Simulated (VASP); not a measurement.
Set up this calculation in VASP 6.6.1, as the native input.

```yaml
Task: G0W0 quasiparticle levels
Functional: r2SCAN
Potentials_or_basis: VASP PAW PBE potentials, release 64 (Tl_d_GW, Br_GW)
Cutoff: 500 eV
k_mesh: 4 × 4 × 4
Occupations: gaussian, width 0.01 eV
Spin: no spin polarisation
Dipole_correction: no
GW_scheme: G0W0
GW_iterations: 1
Cutoff_of_the_response_function: 150
Frequency_points: 96
Empty_bands: 81
Further_INCAR_settings: ALGO = EVGW0; EDIFF = 1e-08; NBANDS = 92
```

Crystal: TlBr.

```
Tl Br
1.0
     3.94619    0.00000    0.00000
     0.00000    3.94619    0.00000
     0.00000    0.00000    3.94619
Tl Br
1 1
Cartesian
  0.0000 0.0000 0.0000
  1.9731 1.9731 1.9731
```

These files were run (other wordings do the same):

POSCAR

```
TlBr
1.0
    3.9461933087      0.0000000000      0.0000000000
    0.0000000000      3.9461933087      0.0000000000
    0.0000000000      0.0000000000      3.9461933087
Tl Br
1 1
Direct
    0.0000000000      0.0000000000      0.0000000000
    0.5000000000      0.5000000000      0.5000000000
```

INCAR.step1

```
SYSTEM = TlBr
PREC = Accurate ; ENCUT = 500
EDIFF = 1E-8 ; ISMEAR = 0
SIGMA = 0.01 ; LREAL = .FALSE.
LASPH = .TRUE. ; NELM = 60
ALGO = Normal ; LWAVE = .TRUE.
LCHARG = .FALSE. ; METAGGA = R2SCAN
LMIXTAU = .TRUE.
```

INCAR.step2

```
SYSTEM = TlBr
PREC = Accurate ; ENCUT = 500
EDIFF = 1E-8 ; ISMEAR = 0
SIGMA = 0.01 ; LREAL = .FALSE.
LASPH = .TRUE. ; NELM = 1
ALGO = Exact ; LWAVE = .TRUE.
LCHARG = .FALSE. ; METAGGA = R2SCAN
LMIXTAU = .TRUE. ; NBANDS = 92
LOPTICS = .TRUE. ; ISTART = 1
```

INCAR.step3

```
SYSTEM = TlBr
PREC = Accurate ; ENCUT = 500
EDIFF = 1E-8 ; ISMEAR = 0
SIGMA = 0.01 ; LREAL = .FALSE.
LASPH = .TRUE. ; ALGO = EVGW0
LWAVE = .FALSE. ; LCHARG = .FALSE.
METAGGA = R2SCAN ; LMIXTAU = .TRUE.
NELMGW = 1 ; NBANDS = 92
ENCUTGW = 150.0 ; NOMEGA = 96
PRECFOCK = Fast ; ISTART = 1
NBANDSGW = 19 ; OMEGAMAX = 20
```

KPOINTS

```
Automatic mesh
0
G
  4 4 4
  0 0 0
```

Potentials or basis: VASP PAW PBE potentials, release 64 (Tl_d_GW, Br_GW).

The run is started by

```console
$ cat potpaw_PBE.64/Tl_d_GW/POTCAR potpaw_PBE.64/Br_GW/POTCAR > POTCAR
$ cp INCAR.step1 INCAR
$ mpirun -np 1 vasp_std > vasp.out
$ cp INCAR.step2 INCAR
$ mpirun -np 1 vasp_std > vasp.out
$ cp INCAR.step3 INCAR
$ mpirun -np 1 vasp_std > vasp.out
```

Results of the run:

```json
{"Quasiparticle gap": "2.98 eV", "Least direct quasiparticle gap": "2.98 eV", "Band gap of the starting levels on the mesh": "2.23 eV", "Least direct gap of the starting levels on the mesh": "2.23 eV"}
```

Caveat: the k points lie up to 0.40 Å⁻¹ apart; bands, screening cutoff and mesh are small and nothing is extrapolated, so the quasiparticle values aren't converged; spin-orbit coupling is left out, which moves the levels of the heavy elements.

Run time: 7.6 min on 1 thread of Intel(R) Xeon(R) Platinum 8488C (Sapphire Rapids), on a shared host, peak memory 0.73 GiB.
